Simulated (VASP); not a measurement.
# Mg2CdO3 (Cmc2_1) in VASP: single point with PBE

Aim: the single point of Mg2CdO3 with PBE.

Program: VASP 6.6.1. These are calculated values, not measurements. Logs are shortened: lines on timing, memory, paths and dates and some standing lists are left out, and cuts for length are marked.

## (1) The cell of the first run

Symmetry: Cmc2_1, No. 36, orthorhombic system. The conventional cell has a = 10.295 Å, b = 5.915 Å, c = 5.331 Å, α = 90.00°, β = 90.00°, γ = 90.00°. Within 2.6 Å of Mg (site symmetry 1) lie 4 O at 1.99 to 2.00 Å. Cd (site symmetry m) has 4 O at 2.22 to 2.27 Å within 2.9 Å. O (site symmetry 1) has 3 Mg at 1.99 to 2.00 Å and 1 Cd at 2.22 Å within 2.6 Å. O (site symmetry m) has 2 Mg at 1.99 Å and 2 Cd at 2.23 to 2.27 Å within 2.6 Å.

## (2) Single point, PBE

The input, INCAR:

```
  PREC = Accurate
  ENCUT = 600
  EDIFF = 1E-6
  ISMEAR = 0
  SIGMA = 0.15
  LREAL = False
  LASPH = True
  NELM = 120
  ALGO = Normal
  ISIF = 2
  LWAVE = False
  LCHARG = True
  GGA = PE
  LELF = True
  LVHAR = True
  NBANDS = 46
  GGA_COMPAT = False
```

The input, KPOINTS:

```
Automatic mesh
0
Gamma
  3 3 3
```

The input, POSCAR:

```
Mg2CdO3
1.0
    5.1473451922     -2.9574591753      0.0000000000
    5.1473451922      2.9574591753      0.0000000000
    0.0000000000      0.0000000000      5.3305730906
Mg Cd O
4 2 6
Direct
    0.8353433894      0.5056472111      0.5019503206
    0.1646566106      0.4943527889      0.0019503206
    0.5056472111      0.8353433894      0.0019503206
    0.4943527889      0.1646566106      0.5019503206
    0.1761832875      0.8238167125      0.4908224744
    0.8238167125      0.1761832875      0.9908224744
    0.5312509740      0.8329264901      0.3752843481
    0.1670735099      0.4687490260      0.3752843481
    0.1954008569      0.8045991431      0.9165081882
    0.8329264901      0.5312509740      0.8752843481
    0.4687490260      0.1670735099      0.8752843481
    0.8045991431      0.1954008569      0.4165081882
```

Potentials or basis: VASP PAW PBE potentials, release 64 (Mg, Cd, O).

Launch:

```bash
$ cat potpaw_PBE.64/Mg/POTCAR potpaw_PBE.64/Cd/POTCAR potpaw_PBE.64/O/POTCAR > POTCAR
$ mpirun -np 1 vasp_std > vasp.out
```

OUTCAR:

```text
PREC = Accurate
   ENCUT = 600
   EDIFF = 1E-6
   ISMEAR = 0
   LREAL = False
   LASPH = True
   NELM = 120
   ISIF = 2
   GGA = PE

 ion  position               nearest neighbor table
   1  0.835  0.506  0.502-   8 1.99   7 1.99  12 1.99  10 2.00   6 3.28   2 3.29   2 3.29   3 3.30
                             3 3.30   6 3.37   4 3.38   4 3.38   5 3.38   5 3.39   5 3.50   4 3.51
   2  0.165  0.494  0.002-  10 1.99  11 1.99   9 1.99   8 2.00   5 3.28   1 3.29   1 3.29   4 3.30
                             4 3.30   5 3.37   3 3.38   3 3.38   6 3.38   6 3.39   6 3.50   3 3.51
   3  0.506  0.835  0.002-  11 1.99  10 1.99   9 1.99   7 2.00   5 3.28   4 3.29   4 3.29   1 3.30
                             1 3.30   5 3.37   2 3.38   2 3.38   6 3.38   6 3.39   6 3.50   2 3.51
   4  0.494  0.165  0.502-   7 1.99   8 1.99  12 1.99  11 2.00   6 3.28   3 3.29   3 3.29   2 3.30
                             2 3.30   6 3.37   1 3.38   1 3.38   5 3.38   5 3.39   5 3.50   1 3.51
   5  0.176  0.824  0.491-   7 2.22   8 2.22  12 2.23   9 2.27   2 3.28   3 3.28   2 3.37   3 3.37
                             1 3.38   4 3.38   6 3.38   6 3.38   4 3.39   1 3.39   1 3.50   4 3.50
   6  0.824  0.176  0.991-  10 2.22  11 2.22   9 2.23  12 2.27   1 3.28   4 3.28   1 3.37   4 3.37
                             3 3.38   2 3.38   5 3.38   5 3.38   2 3.39   3 3.39   2 3.50   3 3.50
   7  0.531  0.833  0.375-   4 1.99   1 1.99   3 2.00   5 2.22
   8  0.167  0.469  0.375-   1 1.99   4 1.99   2 2.00   5 2.22
   9  0.195  0.805  0.917-   2 1.99   3 1.99   6 2.23   5 2.27
  10  0.833  0.531  0.875-   2 1.99   3 1.99   1 2.00   6 2.22
  11  0.469  0.167  0.875-   3 1.99   2 1.99   4 2.00   6 2.22
  12  0.805  0.195  0.417-   1 1.99   4 1.99   5 2.23   6 2.27

  LATTYP: Found a base centered orthorhombic cell.
 ALAT       =     5.9149183506
 B/A-ratio  =     1.7404619598
 C/A-ratio  =     0.9012082289

  Lattice vectors:

 A1 = (  -5.1473451922,  -2.9574591753,   0.0000000000)
 A2 = (   5.1473451922,  -2.9574591753,   0.0000000000)
 A3 = (   0.0000000000,   0.0000000000,   5.3305730906)

Analysis of symmetry for initial positions (statically):
=====================================================================
 Subroutine PRICEL returns:
 Original cell was already a primitive cell.

 Routine SETGRP: Setting up the symmetry group for a
 base centered orthorhombic supercell.

 Subroutine GETGRP returns: Found  4 space group operations
 (whereof  2 operations were pure point group operations)
 out of a pool of  8 trial point group operations.

[... 129 lines left out ...]
   PSTRESS=    0.0 pullay stress
   NELECT =      68.0000    total number of electrons
   NUPDOWN=      -1.0000    fix difference up-down
   EMIN   =  10.00;   EMAX   =-10.00  energy-range for DOS
   EFERMI =   0.00;   METHOD = LEGACY
   ISMEAR =     0;   SIGMA  =   0.15  broadening in eV -4-tet -1-fermi 0-gaus
   EFERMI_NEDOS =   21; number of points for ismear=-14 and -15
   IALGO  =     38    algorithm
   IMIX   =      4    mixing-type and parameters
     AMIX     =   0.40;   BMIX     =  1.00
     AMIX_MAG =   1.60;   BMIX_MAG =  1.00
  volume/ion in A,a.u.               =      13.52        91.27
  Fermi-wavevector in a.u.,A,eV,Ry     =   1.225018  2.314948 20.417844  1.500669
  Thomas-Fermi vector in A             =   2.360071
   LORBIT       =      0    0 simple, 1 ext, 2 COOP (PROOUT), +10 PAW based schemes
   GGA     = PE    functional components
   LHFCALC =     F    Hartree Fock is set to
   AEXX    =    0.0000 exact exchange contribution
   IVDW    =     0    specifies the selected vdW correction
   LEPSILON=     F    determine dielectric tensor
   LRPA    =     F    only Hartree local field effects (RPA)
 non-spin polarized calculation
 Gauss-broadening in eV      SIGMA  =   0.15
  energy-cutoff  :      600.00
  volume of cell :      162.30
 maximum number of plane-waves:      5426
   NGX = 23   NGY = 23   NGZ = 21

 number of electron      67.9999996 magnetization

 Free energy of the ion-electron system (eV)
  ---------------------------------------------------
  ext. energy  EPLUGINS =         0.00000000
  ---------------------------------------------------
  free energy    TOTEN  =       -62.58108767 eV

  energy without entropy =      -62.58108767  energy(sigma->0) =      -62.58108767

 E-fermi :   1.2021     XC(G=0):  -9.8598

 val. band max:        0.4874567804   @ k =   0.3333  -0.0000   0.3333
 cond. band min:       2.4010883613   @ k =   0.0000   0.0000   0.0000
 fundamental gap:      1.9136315809
 Fermi energy:         1.2020628948

 k-point     1 :       0.0000    0.0000    0.0000
  band No.  band energies     occupation
      1     -15.6329      2.00000
      2     -15.1305      2.00000
      3     -15.0398      2.00000
      4     -15.0030      2.00000
      5     -14.9925      2.00000
      6     -14.9912      2.00000
[... 381 lines left out ...]
     45      11.1038      0.00000
     46      11.1847      0.00000

------------------------ aborting loop because EDIFF is reached ----------------------------------------

  FORCE on cell =-STRESS in cart. coord.  units (eV):
  Direction    XX          YY          ZZ          XY          YZ          ZX
  --------------------------------------------------------------------------------------
  -------------------------------------------------------------------------------------
  Total       -0.0563640      0.0002125      0.3839387      0.0000000      0.0000000      0.0000000
  in kB       -0.5564245      0.0020982      3.7902387      0.0000000      0.0000000      0.0000000
  external PRESSURE =       1.0786375 kB  Pullay stress =       0.0000000 kB

 VOLUME and BASIS-vectors are now :
 -----------------------------------------------------------------------------
  energy-cutoff  :      600.00
  volume of cell :      162.30
      direct lattice vectors                 reciprocal lattice vectors
     5.147345192 -2.957459175  0.000000000     0.097137453 -0.169064041  0.000000000
     5.147345192  2.957459175  0.000000000     0.097137453  0.169064041  0.000000000
     0.000000000  0.000000000  5.330573091     0.000000000  0.000000000  0.187597090

 POSITION                                       TOTAL-FORCE (eV/Angst)
 -----------------------------------------------------------------------------------
      6.90254     -0.97506      2.67568        -0.009194      0.015419     -0.004616
      3.39215      0.97506      0.01040         0.009194     -0.015419     -0.004616
      6.90254      0.97506      0.01040        -0.009194     -0.015419     -0.004616
      3.39215     -0.97506      2.67568         0.009194      0.015419     -0.004616
      5.14735      1.91535      2.61637        -0.000000      0.002737     -0.011321
      5.14735     -1.91535      5.28165        -0.000000     -0.002737     -0.011321
      7.02189      0.89219      2.00048         0.073958     -0.037488     -0.019569
      3.27280      0.89219      2.00048        -0.073958     -0.037488     -0.019569
      5.14735      1.80168      4.88551        -0.000000     -0.076581      0.059691
      7.02189     -0.89219      4.66577         0.073958      0.037488     -0.019569
      3.27280     -0.89219      4.66577        -0.073958      0.037488     -0.019569
      5.14735     -1.80168      2.22023        -0.000000      0.076581      0.059691
 -----------------------------------------------------------------------------------
    total drift:                                0.000000     -0.000000      0.000051

  FREE ENERGIE OF THE ION-ELECTRON SYSTEM (eV)
  ---------------------------------------------------
  free  energy   TOTEN  =       -62.5810876729 eV

  energy  without entropy=      -62.5810876729  energy(sigma->0) =      -62.58108767
```

stdout:

```text
POSCAR found type information on POSCAR MgCdO
 POSCAR found :  3 types and      12 ions
 scaLAPACK will be used
 LDA part: xc-table for (Slater+PW92), standard interpolation
 POSCAR, INCAR and KPOINTS ok, starting setup
 FFT: planning ... GRIDC
 FFT: planning ... GRID_SOFT
 FFT: planning ... GRID
 WAVECAR not read
 entering main loop
```

Run time: 79 s. Hardware: 1 thread of Intel Xeon (Emerald Rapids), shared host; peak memory 0.35 GiB.

Results:

- Free energy: -62.5811 eV
- Pressure: 0.1 GPa
- Largest force: 0.097 eV/Å
- Band gap on the k mesh: 1.91 eV (least direct gap 1.95 eV)

Forces on the atoms (eV/Å):
```
Mg  -0.009  0.015 -0.005
Mg   0.009 -0.015 -0.005
Mg  -0.009 -0.015 -0.005
Mg   0.009  0.015 -0.005
Cd   0.000  0.003 -0.011
Cd   0.000 -0.003 -0.011
O    0.074 -0.037 -0.020
O   -0.074 -0.037 -0.020
O    0.000 -0.077  0.060
O    0.074  0.037 -0.020
O   -0.074  0.037 -0.020
O    0.000  0.077  0.060
```

Stress tensor (GPa, compression positive):
```
-0.06  0.00  0.00
 0.00  0.00  0.00
 0.00  0.00  0.38
```

A k mesh can miss the band edges.
